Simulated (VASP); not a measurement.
# FeIBr in VASP: single point with HSE06

Aim: the single point of FeIBr with HSE06.

Program: VASP 6.6.1. These are calculated values, not measurements. Logs are shortened: lines on timing, memory, paths and dates and some standing lists are left out, and cuts for length are marked.

## 1. The cell of the first run

The cell holds a slab with vacuum, 3 atoms: a = 3.734 Å, b = 3.734 Å, c = 30.040 Å, α = 90.00°, β = 90.00°, γ = 120.00°.

## 2. Single point, HSE06

Contents of POSCAR:

```
FeIBr
1.0
    3.7341909416      0.0000000000      0.0000000000
   -1.8670954708      3.2339042180      0.0000000000
    0.0000000000      0.0000000000     30.0400842064
Fe Br I
1 1 1
Direct
    0.0000000000      0.0000000000      0.3006199479
    0.3333333333      0.6666666667      0.3450613275
    0.6666666667      0.3333333333      0.2531178029
```

Contents of INCAR.step1:

```
SYSTEM = FeIBr
PREC = Accurate ; ENCUT = 520
EDIFF = 1E-5 ; ISMEAR = 0
SIGMA = 0.01 ; LREAL = .FALSE.
LASPH = .TRUE. ; NELM = 80
ALGO = Normal ; ISIF = 2
LWAVE = .TRUE. ; LDIPOL = .TRUE.
IDIPOL = 3 ; DIPOL = 0.5 0.5 0.300
GGA = PE ; NBANDS = 18
```

Contents of INCAR.step2:

```
SYSTEM = FeIBr
PREC = Accurate ; ENCUT = 520
EDIFF = 1E-6 ; ISMEAR = 0
SIGMA = 0.01 ; LREAL = .FALSE.
LASPH = .TRUE. ; NELM = 80
ALGO = Normal ; ISIF = 2
LWAVE = .FALSE. ; LCHARG = .TRUE.
LDIPOL = .TRUE. ; IDIPOL = 3
DIPOL = 0.5 0.5 0.300 ; GGA = PE
LHFCALC = .TRUE. ; HFSCREEN = 0.2079
PRECFOCK = Normal ; LELF = .TRUE.
LVHAR = .TRUE. ; LVACPOTAV = .TRUE.
ISTART = 1 ; NBANDS = 18
```

Contents of KPOINTS:

```
Automatic mesh
0
G
  6 6 1
  0 0 0
```

Potentials or basis: VASP PAW PBE potentials, release 64 (Fe, Br, I).

Command:

```sh
$ cat potpaw_PBE.64/Fe/POTCAR potpaw_PBE.64/Br/POTCAR potpaw_PBE.64/I/POTCAR > POTCAR
$ cp INCAR.step1 INCAR
$ mpirun -np 1 vasp_std > vasp.out
$ cp INCAR.step2 INCAR
$ mpirun -np 1 vasp_std > vasp.out
```

OUTCAR:

```text
SYSTEM = FeIBr
   PREC = Accurate
   ENCUT = 520
   EDIFF = 1E-6
   ISMEAR = 0
   LREAL = .FALSE.
   LASPH = .TRUE.
   NELM = 80
   ISIF = 2
   GGA = PE
   LHFCALC = .TRUE.
   HFSCREEN = 0.2079
   PRECFOCK = Normal
   ISTART = 1

 ion  position               nearest neighbor table
   1  0.000  0.000  0.301-   2 2.54   2 2.54   2 2.54   3 2.59   3 2.59   3 2.59
   2  0.333  0.667  0.345-   1 2.54   1 2.54   1 2.54
   3  0.667  0.333  0.253-   1 2.59   1 2.59   1 2.59

  LATTYP: Found a hexagonal cell.
 ALAT       =     3.7341909416
 C/A-ratio  =     8.0446031486

  Lattice vectors:

 A1 = (   3.7341909416,   0.0000000000,   0.0000000000)
 A2 = (  -1.8670954708,   3.2339042180,   0.0000000000)
 A3 = (   0.0000000000,   0.0000000000,  30.0400842064)

Analysis of symmetry for initial positions (statically):
=====================================================================
 Subroutine PRICEL returns:
 Original cell was already a primitive cell.

 Routine SETGRP: Setting up the symmetry group for a
 hexagonal supercell.

 Subroutine GETGRP returns: Found  6 space group operations
 (whereof  6 operations were pure point group operations)
 out of a pool of 24 trial point group operations.

The static configuration has the point symmetry C_3v.

Analysis of symmetry for dynamics (positions and initial velocities):
=====================================================================
 Subroutine PRICEL returns:
 Original cell was already a primitive cell.

 Routine SETGRP: Setting up the symmetry group for a
 hexagonal supercell.

 Subroutine GETGRP returns: Found  6 space group operations
 (whereof  6 operations were pure point group operations)
 out of a pool of 24 trial point group operations.

The dynamic configuration has the point symmetry C_3v.

 Subroutine INISYM returns: Found  6 space group operations
 (whereof  6 operations are pure point group operations),
 and found     1 'primitive' translations

----------------------------------------------------------------------------------------

                                     Primitive cell

  volume of cell :     362.7645

  direct lattice vectors                    reciprocal lattice vectors
     3.734190942  0.000000000  0.000000000     0.267795626  0.154611877  0.000000000
    -1.867095471  3.233904218  0.000000000     0.000000000  0.309223753  0.000000000
     0.000000000  0.000000000 30.040084206     0.000000000  0.000000000  0.033288855

  length of vectors
     3.734190942  3.734190942 30.040084206     0.309223753  0.309223753  0.033288855

  position of ions in fractional coordinates (direct lattice)
     0.000000000  0.000000000  0.300619948
     0.333333333  0.666666667  0.345061327
     0.666666667  0.333333333  0.253117803

  ion indices of the primitive-cell ions
   primitive index   ion index
                 1           1
                 2           2
                 3           3

----------------------------------------------------------------------------------------

 KPOINTS: Automatic mesh

Automatic generation of k-mesh.
 Grid dimensions read from file:
 generate k-points for:    6    6    1

 Generating k-lattice:

  Cartesian coordinates                     Fractional coordinates (reciprocal lattice)
     0.044632604  0.025768646  0.000000000     0.166666667  0.000000000  0.000000000
     0.000000000  0.051537292  0.000000000     0.000000000  0.166666667  0.000000000
     0.000000000  0.000000000  0.033288855     0.000000000  0.000000000  1.000000000

  Length of vectors
     0.051537292  0.051537292  0.033288855

  Shift w.r.t. Gamma in fractional coordinates (k-lattice)
     0.000000000  0.000000000  0.000000000

 Subroutine IBZKPT returns following result:
 ===========================================

 Found      7 irreducible k-points:

 Following reciprocal coordinates:
            Coordinates               Weight
  0.000000  0.000000  0.000000      1.000000
  0.166667  0.000000  0.000000      6.000000
  0.333333  0.000000  0.000000      6.000000
  0.500000  0.000000  0.000000      3.000000
  0.166667  0.166667  0.000000      6.000000
  0.333333  0.166667  0.000000     12.000000
  0.333333  0.333333  0.000000      2.000000
   k-points           NKPTS =      7   k-points in BZ     NKDIM =     36   number of bands    NBANDS=     18
   number of dos      NEDOS =    301   number of ions     NIONS =      3
   total plane-waves  NPLWV = 175616
   dimension x,y,z NGX =    28 NGY =   28 NGZ =  224
   dimension x,y,z NGXF=    56 NGYF=   56 NGZF=  448
   ions per type =               1   1   1
   NGX,Y,Z   is equivalent  to a cutoff of  12.47, 12.47, 12.40 a.u.
   NGXF,Y,Z  is equivalent  to a cutoff of  24.93, 24.93, 24.79 a.u.
 SYSTEM =  FeIBr
   PREC   = accura    normal or accurate (medium, high low for compatibility)
   ISTART =      1    job   : 0-new  1-cont  2-samecut
   ICHARG =      0    charge: 1-file 2-atom 10-const
   ISPIN  =      1    spin polarized calculation?
   LNONCOLLINEAR =      F non collinear calculations
   LSORBIT =      F    spin-orbit coupling
   LASPH  =      T    aspherical Exc in radial PAW
   ENCUT  =  520.0 eV  38.22 Ry    6.18 a.u.   6.94  6.94 55.85*2*pi/ulx,y,z
   NELM   =     80;   NELMIN=  2; NELMDL=  0     # of ELM steps
   EDIFF  = 0.1E-05   stopping-criterion for ELM
   LREAL  =      F    real-space projection
   EDIFFG = 0.1E-04   stopping-criterion for IOM
   NSW    =      0    number of steps for IOM
   IBRION =     -1    ionic relax: 0-MD 1-quasi-New 2-CG
   NFREE  =      0    steps in history (QN), initial steepest desc. (CG)
   ISIF   =      2    stress and relaxation
   ISYM   =      3    0-nonsym 1-usesym 2-fastsym
   POTIM  = 0.5000    time-step for ionic-motion
   TEBEG  =    0.0;   TEEND  =   0.0 temperature during run
   PSTRESS=    0.0 pullay stress
   NELECT =      22.0000    total number of electrons
   NUPDOWN=      -1.0000    fix difference up-down
   EMIN   =  10.00;   EMAX   =-10.00  energy-range for DOS
   EFERMI =   0.00;   METHOD = LEGACY
   ISMEAR =     0;   SIGMA  =   0.01  broadening in eV -4-tet -1-fermi 0-gaus
   EFERMI_NEDOS =   21; number of points for ismear=-14 and -15
   IALGO  =     38    algorithm
   IMIX   =      1    mixing-type and parameters
     AMIX     =   0.40;   BMIX     =  1.00
     AMIX_MAG =   1.60;   BMIX_MAG =  1.00
  volume/ion in A,a.u.               =     120.92       816.02
  Fermi-wavevector in a.u.,A,eV,Ry     =   0.643192  1.215457  5.628679  0.413696
  Thomas-Fermi vector in A             =   1.710111
   LORBIT       =      0    0 simple, 1 ext, 2 COOP (PROOUT), +10 PAW based schemes
   GGA     = PE    functional components
   LHFCALC =     T    Hartree Fock is set to
   PRECFOCK=normal    Normal, Fast or Accurate (Low or Medium for compatibility)
   ENCUT4O =  -1.0   cutoff for four orbital integrals eV
   NKREDX  =     1    reduce k-point grid by
   NKREDY  =     1    reduce k-point grid by
   NKREDZ  =     1    reduce k-point grid by
   AEXX    =    0.2500 exact exchange contribution
   HFSCREEN=    0.2079 screening length (either q_TF or 0.3 A-1)
   HFSCREENC=   0.2079 screening length for correlation (either q_TF or 0.3 A-1)
   ENCUTFOCK=  -1.0 apply spherical cutoff to Coloumb kernel
   IVDW    =     0    specifies the selected vdW correction
   LEPSILON=     F    determine dielectric tensor
   LRPA    =     F    only Hartree local field effects (RPA)
 non-spin polarized calculation
 Gauss-broadening in eV      SIGMA  =   0.01
  energy-cutoff  :      520.00
  volume of cell :      362.76
 maximum number of plane-waves:      9797
 NGX is ok and might be reduce to    28
  NGX = 24; NGY = 24; NGZ =168

 number of electron      21.9999998 magnetization

 dipolmoment           0.000000      0.000000      0.053575 electrons x Angstroem

 Free energy of the ion-electron system (eV)
  ---------------------------------------------------
  ext. energy  EPLUGINS =         0.00000000
  ---------------------------------------------------
  free energy    TOTEN  =       -16.57449479 eV

  energy without entropy =      -16.57449479  energy(sigma->0) =      -16.57449479

 E-fermi :  -4.7932     XC(G=0):  -1.8770

 val. band max:       -4.8421486114   @ k =   0.1667   0.0000   0.0000
 cond. band min:      -1.0859302000   @ k =   0.3333   0.3333   0.0000
 fundamental gap:      3.7562184114
 Fermi energy:        -4.7931829828

 k-point     1 :       0.0000    0.0000    0.0000
  band No.  band energies     occupation
      1     -20.8019      2.00000
      2     -18.6168      2.00000
      3      -9.4557      2.00000
      4      -7.3008      2.00000
      5      -7.3008      2.00000
      6      -5.9231      2.00000
[... 10 lines left out ...]
     17       2.0682      0.00000
     18       2.4536      0.00000

 k-point     2 :       0.1667    0.0000    0.0000
  band No.  band energies     occupation
      1     -20.6439      2.00000
      2     -18.4352      2.00000
      3      -9.2127      2.00000
      4      -8.0592      2.00000
      5      -7.2590      2.00000
      6      -6.6984      2.00000
[... 10 lines left out ...]
     17       2.7883      0.00000
     18       2.8356      0.00000

 k-point     3 :       0.3333    0.0000    0.0000
  band No.  band energies     occupation
      1     -20.3101      2.00000
      2     -18.0000      2.00000
      3      -9.5073      2.00000
      4      -8.8752      2.00000
      5      -7.7585      2.00000
      6      -7.1954      2.00000
[... 10 lines left out ...]
     17       3.3639      0.00000
     18       3.6603      0.00000

 k-point     4 :       0.5000    0.0000    0.0000
  band No.  band energies     occupation
      1     -20.1337      2.00000
      2     -17.7286      2.00000
      3     -10.2850      2.00000
      4      -9.1443      2.00000
      5      -7.2689      2.00000
      6      -7.1972      2.00000
[... 10 lines left out ...]
     17       4.0322      0.00000
     18       4.8360      0.00000

 k-point     5 :       0.1667    0.1667    0.0000
  band No.  band energies     occupation
      1     -20.3973      2.00000
      2     -18.1200      2.00000
      3      -9.0100      2.00000
      4      -8.7344      2.00000
      5      -7.8873      2.00000
      6      -7.3028      2.00000
[... 10 lines left out ...]
     17       3.2630      0.00000
     18       3.5513      0.00000

 k-point     6 :       0.3333    0.1667    0.0000
  band No.  band energies     occupation
      1     -20.1401      2.00000
      2     -17.7287      2.00000
      3      -9.8385      2.00000
      4      -9.0431      2.00000
      5      -8.0584      2.00000
      6      -7.3421      2.00000
[... 10 lines left out ...]
     17       4.2720      0.00000
     18       4.5308      0.00000

 k-point     7 :       0.3333    0.3333    0.0000
  band No.  band energies     occupation
      1     -20.0581      2.00000
      2     -17.5737      2.00000
      3      -9.4902      2.00000
      4      -9.1658      2.00000
      5      -8.9207      2.00000
      6      -7.6848      2.00000
[... 10 lines left out ...]
     17       5.3296      0.00000
     18       5.6807      0.00000

------------------------ aborting loop because EDIFF is reached ----------------------------------------

  FORCE on cell =-STRESS in cart. coord.  units (eV):
  Direction    XX          YY          ZZ          XY          YZ          ZX
  --------------------------------------------------------------------------------------
  -------------------------------------------------------------------------------------
  Total        0.3121511      0.3121511      0.4922838      0.0000000      0.0000000      0.0000000
  in kB        1.3786393      1.3786393      2.1742092      0.0000000      0.0000000      0.0000000
  external PRESSURE =       1.6438293 kB  Pullay stress =       0.0000000 kB

 VOLUME and BASIS-vectors are now :
 -----------------------------------------------------------------------------
  energy-cutoff  :      520.00
  volume of cell :      362.76
      direct lattice vectors                 reciprocal lattice vectors
     3.734190942  0.000000000  0.000000000     0.267795626  0.154611877  0.000000000
    -1.867095471  3.233904218  0.000000000     0.000000000  0.309223753  0.000000000
     0.000000000  0.000000000 30.040084206     0.000000000  0.000000000  0.033288855

 POSITION                                       TOTAL-FORCE (eV/Angst)
 -----------------------------------------------------------------------------------
      0.00000      0.00000      9.03065        -0.000000      0.000000      0.298215
     -0.00000      2.15594     10.36567         0.000000      0.000000      0.034107
      1.86710      1.07797      7.60368         0.000000     -0.000000     -0.332322
 -----------------------------------------------------------------------------------
    total drift:                               -0.000001      0.000000     -0.000267

  FREE ENERGIE OF THE ION-ELECTRON SYSTEM (eV)
  ---------------------------------------------------
  free  energy   TOTEN  =       -16.5744947872 eV

  energy  without entropy=      -16.5744947872  energy(sigma->0) =      -16.57449479

 vacuum level on the upper side and lower side of the slab         2.293         1.509
```

It took 1.8 h on 1 thread of AMD EPYC 7R13, shared host; peak memory 0.64 GiB.

What came out:

```yaml
Free_energy: -16.5745 eV
Largest_force: 0.332 eV/Å
Band_gap_on_the_k_mesh: 3.76 eV (least direct gap 3.77 eV)
```

Forces on the atoms (eV/Å):
```
Fe   0.000  0.000  0.298
Br   0.000  0.000  0.034
I    0.000  0.000 -0.332
```

Caveat: the PAW data sets were made with another functional, which shifts forces and pressure a little; spin-orbit coupling is left out, which moves the levels of the heavy elements; the run has no spin polarisation. Spin polarisation is off, so any magnetic state and its effect on volume and gap are missing.
